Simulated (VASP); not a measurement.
# Al15ZnN15 (a cell with a defect) in VASP: single point with PBE

Aim: the single point of Al15ZnN15 (a cell with a defect) with PBE.

Program: VASP 6.6.1. These are calculated values, not measurements. Logs are shortened: lines on timing, memory, paths and dates and some standing lists are left out, and cuts for length are marked.

### 1 The cell of the first run

The cell holds a defect, 31 atoms: a = 6.260 Å, b = 6.260 Å, c = 10.035 Å, α = 90.00°, β = 90.00°, γ = 120.00°.

### 2 Single point, PBE

File INCAR:

```
SYSTEM = Al15ZnN15
PREC = Accurate ; ENCUT = 520
EDIFF = 1E-6 ; ISMEAR = -1
SIGMA = 0.01 ; LREAL = Auto
LASPH = .TRUE. ; NELM = 120
ALGO = Normal ; ISIF = 2
LWAVE = .FALSE. ; LCHARG = .FALSE.
GGA = PE ; NBANDS = 87
GGA_COMPAT = .FALSE.
```

File KPOINTS:

```
Automatic mesh
0
Gamma
  1 1 1
  0.25 0.25 0.25
```

File POSCAR:

```
Al15ZnN15
1.0
    6.2595139100      0.0000000600      0.0000000000
   -3.1297570100      5.4208980300      0.0000000000
    0.0000000000      0.0000000000     10.0348065900
Al Zn N
15 1 15
Direct
    0.3335343973      0.1663215992      0.2530039298
    0.3343432752      0.1648385450      0.7486288118
    0.1672206912      0.3327634169      1.0004754960
    0.3335746813      0.6640679327      0.2537642931
    0.1672728765      0.8347897095      0.4971561355
    0.3352985166      0.6701241297      0.7469982361
    0.1660978411      0.8313972095      1.0001119352
    0.8354918756      0.1660720347      0.2537945342
    0.6653397467      0.3324488175      0.4972745419
    0.8295438755      0.1641268302      0.7470612764
    0.6677837762      0.3334971994      1.0000411872
    0.8339915998      0.6656370581      0.2498813844
    0.6655904229      0.8331392078      0.4985259109
    0.8316380145      0.6679351089      0.7500198440
    0.6675847883      0.8327012375      0.9999421991
    0.1650868103      0.3341893892      0.5156188979
    0.1684900225      0.3312108799      0.1890026596
    0.3316454672      0.1668743933      0.9374750025
    0.3367868722      0.1640101576      0.4405504989
    0.3374506297      0.6777427792      0.4420125805
    0.1693482873      0.8310197220      0.1889268404
    0.3323595019      0.6655500420      0.9360517830
    0.1640309377      0.8312493407      0.6892742747
    0.8208726150      0.1607493259      0.4419459666
    0.6688384872      0.3303932526      0.1888559602
    0.8349205505      0.1683738095      0.9361785376
    0.6682602171      0.3353235079      0.6894607921
    0.8319924396      0.6676041375      0.4394102420
    0.6681649631      0.8315426807      0.1887796972
    0.8324064035      0.6672144737      0.9390436585
    0.6657446261      0.8335011144      0.6899749382
```

Potentials or basis: VASP PAW PBE potentials, release 64 (Al, Zn, N).

On the command line:

```sh
$ cat potpaw_PBE.64/Al/POTCAR potpaw_PBE.64/Zn/POTCAR potpaw_PBE.64/N/POTCAR > POTCAR
$ mpirun -np 1 vasp_std > vasp.out
```

OUTCAR:

```text
SYSTEM = Al15ZnN15
   PREC = Accurate
   ENCUT = 520
   EDIFF = 1E-6
   ISMEAR = -1
   LREAL = Auto
   LASPH = .TRUE.
   NELM = 120
   ISIF = 2
   GGA = PE

 ion  position               nearest neighbor table
   1  0.334  0.166  0.253-  19 1.88  17 1.90  21 1.93  25 1.93   5 3.04   9 3.04   3 3.11   4 3.12
                             8 3.12  11 3.12   7 3.12  12 3.13  12 3.13   8 3.14   4 3.14  16 3.20
   2  0.334  0.165  0.749-  18 1.90  23 1.90  27 1.91  16 2.97   5 3.09   9 3.10   6 3.10  10 3.10
                            11 3.10   7 3.10   3 3.11  14 3.13  14 3.13  10 3.16   6 3.16
   3  0.167  0.333  0.000-  17 1.89  18 1.90  26 1.91  22 1.92   1 3.11   2 3.11   4 3.11   8 3.11
                             7 3.12  11 3.13  15 3.13  15 3.13  11 3.13   6 3.13  10 3.13   7 3.13
   4  0.334  0.664  0.254-  20 1.89  21 1.91  17 1.92  29 1.93  13 3.05   5 3.05   3 3.11   1 3.12
                             8 3.12  15 3.13   7 3.13  12 3.13  12 3.13   8 3.14   1 3.14  16 3.18
   5  0.167  0.835  0.497-  20 1.86  19 1.87  28 1.91  23 1.93   1 3.04   4 3.05  12 3.07   6 3.09
                             2 3.09   9 3.12  14 3.12  13 3.12  16 3.13  13 3.14  16 3.14   9 3.14
   6  0.335  0.670  0.747-  31 1.88  23 1.89  22 1.90  16 2.95  13 3.07   5 3.09  10 3.09   2 3.10
                             7 3.11  15 3.11  14 3.11   3 3.13  14 3.15   2 3.16  10 3.17
   7  0.166  0.831  0.000-  21 1.89  30 1.91  22 1.91  18 1.92  12 3.09  14 3.10   2 3.10   6 3.11
                            11 3.12   1 3.12  15 3.12   3 3.12   4 3.13   3 3.13  15 3.13  11 3.14
   8  0.835  0.166  0.254-  24 1.89  25 1.91  17 1.92  29 1.93  13 3.05   9 3.05   3 3.11   1 3.12
                             4 3.12  15 3.12  11 3.13  12 3.13  12 3.13   4 3.14   1 3.14  16 3.18
   9  0.665  0.332  0.497-  24 1.86  19 1.87  28 1.91  27 1.93   1 3.04   8 3.05  12 3.07  10 3.09
[... 16 lines left out ...]
  18  0.332  0.167  0.937-   2 1.90   3 1.90   7 1.92  11 1.93
  19  0.337  0.164  0.441-   9 1.87   5 1.87   1 1.88  16 2.00
  20  0.337  0.678  0.442-   5 1.86  13 1.87   4 1.89  16 2.00
  21  0.169  0.831  0.189-   7 1.89   4 1.91  12 1.92   1 1.93
  22  0.332  0.666  0.936-   6 1.90   7 1.91   3 1.92  15 1.93
  23  0.164  0.831  0.689-   6 1.89  14 1.90   2 1.90   5 1.93
  24  0.821  0.161  0.442-   9 1.86  13 1.87   8 1.89  16 2.01
  25  0.669  0.330  0.189-  11 1.89   8 1.91  12 1.92   1 1.93
  26  0.835  0.168  0.936-  10 1.90  11 1.91   3 1.91  15 1.93
  27  0.668  0.335  0.689-  10 1.89  14 1.90   2 1.91   9 1.93
  28  0.832  0.668  0.439-  13 1.89  12 1.90   9 1.91   5 1.91
  29  0.668  0.832  0.189-  15 1.89  12 1.90   8 1.93   4 1.93
  30  0.832  0.667  0.939-  15 1.89  14 1.90  11 1.91   7 1.91
  31  0.666  0.834  0.690-   6 1.88  10 1.88  14 1.90  13 1.92

  LATTYP: Found a hexagonal cell.
 ALAT       =     6.2595139100
 C/A-ratio  =     1.6031287308

  Lattice vectors:

 A1 = (   6.2595139100,   0.0000000600,   0.0000000000)
 A2 = (  -3.1297570100,   5.4208980300,   0.0000000000)
 A3 = (   0.0000000000,   0.0000000000,  10.0348065900)

Analysis of symmetry for initial positions (statically):
=====================================================================
 Subroutine PRICEL returns:
 Original cell was already a primitive cell.

 Routine SETGRP: Setting up the symmetry group for a
 hexagonal supercell.

 Subroutine GETGRP returns: Found  1 space group operations
 (whereof  1 operations were pure point group operations)
 out of a pool of 24 trial point group operations.

The static configuration has the point symmetry C_1 .

Analysis of symmetry for dynamics (positions and initial velocities):
=====================================================================
 Subroutine PRICEL returns:
 Original cell was already a primitive cell.

 Routine SETGRP: Setting up the symmetry group for a
 hexagonal supercell.

 Subroutine GETGRP returns: Found  1 space group operations
 (whereof  1 operations were pure point group operations)
 out of a pool of 24 trial point group operations.

The dynamic configuration has the point symmetry C_1 .

 Subroutine INISYM returns: Found  1 space group operations
 (whereof  1 operations are pure point group operations),
 and found     1 'primitive' translations

----------------------------------------------------------------------------------------

                                     Primitive cell

  volume of cell :     340.5029

  direct lattice vectors                    reciprocal lattice vectors
     6.259513910  0.000000060  0.000000000     0.159756813  0.092235641  0.000000000
    -3.129757010  5.420898030  0.000000000    -0.000000002  0.184471279  0.000000000
     0.000000000  0.000000000 10.034806590     0.000000000  0.000000000  0.099653141

  length of vectors
     6.259513910  6.259513910 10.034806590     0.184471279  0.184471279  0.099653141

  position of ions in fractional coordinates (direct lattice)
     0.333534397  0.166321599  0.253003930
     0.334343275  0.164838545  0.748628812
     0.167220691  0.332763417  0.000475496
     0.333574681  0.664067933  0.253764293
     0.167272877  0.834789710  0.497156135
     0.335298517  0.670124130  0.746998236
[... 23 lines left out ...]
     0.832406404  0.667214474  0.939043658
     0.665744626  0.833501114  0.689974938

  ion indices of the primitive-cell ions
   primitive index   ion index
                 1           1
                 2           2
                 3           3
                 4           4
                 5           5
                 6           6
[... 23 lines left out ...]
                30          30
                31          31

----------------------------------------------------------------------------------------

 KPOINTS: Automatic mesh

Automatic generation of k-mesh.
 Grid dimensions read from file:
 generate k-points for:    1    1    1

 Generating k-lattice:

  Cartesian coordinates                     Fractional coordinates (reciprocal lattice)
     0.159756813  0.092235641  0.000000000     1.000000000  0.000000000  0.000000000
    -0.000000002  0.184471279  0.000000000     0.000000000  1.000000000  0.000000000
     0.000000000  0.000000000  0.099653141     0.000000000  0.000000000  1.000000000

  Length of vectors
     0.184471279  0.184471279  0.099653141

  Shift w.r.t. Gamma in fractional coordinates (k-lattice)
     0.250000000  0.250000000  0.250000000

 Subroutine IBZKPT returns following result:
 ===========================================

 Found      6 irreducible k-points:

 Following reciprocal coordinates:
            Coordinates               Weight
  0.250000  0.250000  0.250000      2.000000
 -0.250000  0.500000  0.250000      2.000000
  0.500000  0.250000  0.250000      2.000000
 -0.250000 -0.250000  0.250000      2.000000
  0.250000  0.500000  0.250000      2.000000
  0.500000 -0.250000  0.250000      2.000000
   k-points           NKPTS =      6   k-points in BZ     NKDIM =      6   number of bands    NBANDS=     87
   number of dos      NEDOS =    301   number of ions     NIONS =     31
   total plane-waves  NPLWV = 184320
   dimension x,y,z NGX =    48 NGY =   48 NGZ =   80
   dimension x,y,z NGXF=    96 NGYF=   96 NGZF=  160
   ions per type =              15   1  15
   NGX,Y,Z   is equivalent  to a cutoff of  12.75, 12.75, 13.25 a.u.
   NGXF,Y,Z  is equivalent  to a cutoff of  25.50, 25.50, 26.51 a.u.
 SYSTEM =  Al15ZnN15
   PREC   = accura    normal or accurate (medium, high low for compatibility)
   ISTART =      0    job   : 0-new  1-cont  2-samecut
   ICHARG =      2    charge: 1-file 2-atom 10-const
   ISPIN  =      1    spin polarized calculation?
   LNONCOLLINEAR =      F non collinear calculations
   LSORBIT =      F    spin-orbit coupling
   LASPH  =      T    aspherical Exc in radial PAW
   ENCUT  =  520.0 eV  38.22 Ry    6.18 a.u.  11.64 11.64 18.66*2*pi/ulx,y,z
   NELM   =    120;   NELMIN=  2; NELMDL= -5     # of ELM steps
   EDIFF  = 0.1E-05   stopping-criterion for ELM
   LREAL  =      T    real-space projection
   EDIFFG = 0.1E-04   stopping-criterion for IOM
   NSW    =      0    number of steps for IOM
   IBRION =     -1    ionic relax: 0-MD 1-quasi-New 2-CG
   NFREE  =      0    steps in history (QN), initial steepest desc. (CG)
   ISIF   =      2    stress and relaxation
   ISYM   =      2    0-nonsym 1-usesym 2-fastsym
   POTIM  = 0.5000    time-step for ionic-motion
   TEBEG  =    0.0;   TEEND  =   0.0 temperature during run
   PSTRESS=    0.0 pullay stress
   NELECT =     132.0000    total number of electrons
   NUPDOWN=      -1.0000    fix difference up-down
   EMIN   =  10.00;   EMAX   =-10.00  energy-range for DOS
   EFERMI =   0.00;   METHOD = LEGACY
   ISMEAR =    -1;   SIGMA  =   0.01  broadening in eV -4-tet -1-fermi 0-gaus
   EFERMI_NEDOS =   21; number of points for ismear=-14 and -15
   IALGO  =     38    algorithm
   IMIX   =      4    mixing-type and parameters
     AMIX     =   0.40;   BMIX     =  1.00
     AMIX_MAG =   1.60;   BMIX_MAG =  1.00
  volume/ion in A,a.u.               =      10.98        74.12
  Fermi-wavevector in a.u.,A,eV,Ry     =   1.193693  2.255752 19.386971  1.424902
  Thomas-Fermi vector in A             =   2.329701
   LORBIT       =      0    0 simple, 1 ext, 2 COOP (PROOUT), +10 PAW based schemes
   GGA     = PE    functional components
   LHFCALC =     F    Hartree Fock is set to
   AEXX    =    0.0000 exact exchange contribution
   IVDW    =     0    specifies the selected vdW correction
   LEPSILON=     F    determine dielectric tensor
   LRPA    =     F    only Hartree local field effects (RPA)
 non-spin polarized calculation
  energy-cutoff  :      520.00
  volume of cell :      340.50
 maximum number of plane-waves:      9148
 NGX is ok and might be reduce to    48
   NGX = 23   NGY = 23   NGZ = 37

 number of electron     131.9999987 magnetization

 Free energy of the ion-electron system (eV)
  ---------------------------------------------------
  ext. energy  EPLUGINS =         0.00000000
  ---------------------------------------------------
  free energy    TOTEN  =      -223.30565903 eV

  energy without entropy =     -223.30565903  energy(sigma->0) =     -223.30565903

 E-fermi :   6.2572     XC(G=0): -10.7983

 val. band max:        5.9772531521   @ k =   0.5000  -0.2500   0.2500
 cond. band min:       8.9610383821   @ k =   0.2500   0.2500   0.2500
 fundamental gap:      2.9837852300
 Fermi energy:         6.2572140580

 k-point     1 :       0.2500    0.2500    0.2500
  band No.  band energies     occupation
      1      -8.9395      2.00000
      2      -8.4916      2.00000
      3      -8.3832      2.00000
      4      -8.1966      2.00000
      5      -7.9429      2.00000
      6      -7.8516      2.00000
[... 475 lines left out ...]
     77      12.3693      0.00000
     78      12.7015      0.00000
 [bands above 78 left out]

------------------------ aborting loop because EDIFF is reached ----------------------------------------

  FORCE on cell =-STRESS in cart. coord.  units (eV):
  Direction    XX          YY          ZZ          XY          YZ          ZX
  --------------------------------------------------------------------------------------
  -------------------------------------------------------------------------------------
  Total       -1.6424077     -2.8294844      0.8775193     -1.0474771      0.0464560     -0.0702165
  in kB       -7.7280638    -13.3136467      4.1290146     -4.9287216      0.2185905     -0.3303917
  external PRESSURE =      -5.6375653 kB  Pullay stress =       0.0000000 kB

 VOLUME and BASIS-vectors are now :
 -----------------------------------------------------------------------------
  energy-cutoff  :      520.00
  volume of cell :      340.50
      direct lattice vectors                 reciprocal lattice vectors
     6.259513910  0.000000060  0.000000000     0.159756813  0.092235641  0.000000000
    -3.129757010  5.420898030  0.000000000    -0.000000002  0.184471279  0.000000000
     0.000000000  0.000000000 10.034806590     0.000000000  0.000000000  0.099653141

 POSITION                                       TOTAL-FORCE (eV/Angst)
 -----------------------------------------------------------------------------------
      1.56722      0.90161      2.53885         0.102630     -0.056148     -0.012567
      1.57692      0.89357      7.51235         0.097085     -0.041496     -0.142403
      0.00525      1.80388      0.00477        -0.108718      0.072272      0.002393
      0.00964      3.59984      2.54648         0.096762     -0.056435      0.021926
     -1.56564      4.52531      4.98887        -0.119918      0.081808      0.049078
      0.00148      3.63267      7.49598        -0.193244     -0.069793      0.067142
[... 23 lines left out ...]
      3.12224      3.61690      9.42312         0.145522     -0.084261     -0.012197
      1.55858      4.51832      6.92377         0.133191     -0.065584     -0.084844
 -----------------------------------------------------------------------------------
    total drift:                                0.003307     -0.002367      0.005841

  FREE ENERGIE OF THE ION-ELECTRON SYSTEM (eV)
  ---------------------------------------------------
  free  energy   TOTEN  =      -223.3056590264 eV

  energy  without entropy=     -223.3056590264  energy(sigma->0) =     -223.30565903
```

Wall time 5.3 min (1 thread of Intel Xeon (Emerald Rapids), shared host); peak memory 0.49 GiB.

What came out:

| Quantity | Value |
| --- | --- |
| Free energy | -223.3057 eV |
| Pressure | -0.6 GPa |
| Largest force | 0.257 eV/Å |
| Band gap on the k mesh | 2.98 eV |

Forces on the atoms (eV/Å):
```
Al   0.103 -0.056 -0.013
Al   0.097 -0.041 -0.142
Al  -0.109  0.072  0.002
Al   0.097 -0.056  0.022
Al  -0.120  0.082  0.049
Al  -0.193 -0.070  0.067
Al  -0.098  0.047  0.001
Al   0.110 -0.064  0.013
Al  -0.113  0.062  0.060
Al  -0.043  0.207  0.066
Al  -0.082  0.054 -0.005
Al   0.105 -0.056 -0.007
Al  -0.090  0.041 -0.119
Al   0.213 -0.135  0.018
Al  -0.117  0.072  0.028
Zn   0.013 -0.027  0.035
N   -0.167  0.097  0.003
N    0.142 -0.026 -0.059
N    0.167 -0.160  0.112
N    0.101 -0.026 -0.088
N   -0.167  0.099 -0.011
N    0.114 -0.097  0.048
N   -0.035  0.195  0.040
N    0.089  0.004 -0.076
N   -0.187  0.094 -0.013
N    0.112 -0.112  0.026
N   -0.191 -0.063  0.029
N    0.142 -0.081  0.014
N   -0.171  0.096 -0.004
N    0.146 -0.084 -0.012
N    0.133 -0.066 -0.085
```

Caveat: the k points lie up to 0.58 Å⁻¹ apart.
